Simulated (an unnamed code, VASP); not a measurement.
## One calculation of TaS2, two programs

Contents of INCAR:

```
SYSTEM = TaS2
ALGO = Normal
DIPOL = 0.5 0.5 0.379
EDIFF = 1E-6
ENCUT = 400
GGA = PS
GGA_COMPAT = .False.
IDIPOL = 3
ISIF = 2
ISMEAR = 0
IVDW = 12
LASPH = .True.
LCHARG = .False.
LDIPOL = .True.
LREAL = .False.
LWAVE = .False.
NBANDS = 18
NELM = 120
NELMDL = -8
PREC = Accurate
SIGMA = 0.04
```

KPOINTS

```
k-points
0
Gamma
  12 12 1
  0 0 0
```

File POSCAR:

```
TaS2
1.0
    3.2277827232      0.0000000000      0.0000000000
   -1.6138913616      2.7953418362      0.0000000000
    0.0000000000      0.0000000000     24.5200000000
S Ta
2 1
Direct
    0.6666666667      0.3333333333      0.3146499817
    0.6666666667      0.3333333333      0.4432044099
    0.3333333333      0.6666666667      0.3792494242
```

Input for the unnamed code:

```yaml
crystal:
  lattice:
    - [3.2277827232, 0.0, 0.0]
    - [-1.6138913616, 2.7953418362, 0.0]
    - [0.0, 0.0, 24.52]
  atoms:
    - { symbol: S, position: [0.6666666667, 0.3333333333, 0.3146499817] }
    - { symbol: Ta, position: [0.3333333333, 0.6666666667, 0.3792494242] }
    - { symbol: S, position: [0.6666666667, 0.3333333333, 0.4432044099] }
basis:
  ecutwfc: 420
kpoints:
  mp_grid: { grid: [12, 12, 1] }
hamiltonian:
  xc: pbesol
  dispersion: d3bj
  pseudopotentials: { kind: paw, paw: { folder: soft_1 } }
scf:
  occupations: { method: gaussian, width: 0.04 }
  n_extra_bands: 7
  max_iter: 160
output:
  forces: true
  eigenvalues: true
efield:
  axis: 3
  dipole_correction: true
```

Alike in both runs: task single point; functional PBEsol; dispersion D3(BJ); k mesh 12 × 12 × 1; occupations gaussian, width 0.04 eV; no spin polarisation.

|  | VASP | unnamed code |
| --- | --- | --- |
| version | VASP 6.6.1 | unnamed code |
| potentials or method | VASP PAW PBE potentials, release 64 (S, Ta_pv), cutoff 400 eV | scalar-relativistic, plane waves, PAW |
| valence electrons in the cell | 23 | 25 |

|  | VASP | unnamed code | unnamed code less VASP |
| --- | --- | --- | --- |
| gap on the k mesh at the Fermi level (eV) | none | none | - |
| rms of the force components (eV/Å) | 0.087 | 0.084 | -0.0031 |

VASP's potentials were made for PBE, not for PBEsol, and the unnamed code warns of the same on its side. A gap of «none» marks a metal or a gap that the smearing closes. VASP's potentials hold 23 valence electrons a cell and the unnamed code's 25, so a difference there can come from the potentials and not from the codes.

Neither program's run includes spin-orbit coupling.

How long it took:

- unnamed code: 5.3 s of wall time on 2 threads of an AMD EPYC 7R43 (Zen 3), started by `dft run input.yaml --threads 2 --pin off --max-ram 5120MiB --backend cpu --events-out ev --progress --plain --runs-dir out`.

Each time is that of a single run on a host shared with other jobs, which can slow it. A time includes anything else that the run computed. The unnamed code was a development build. These times show the scale of the cost.
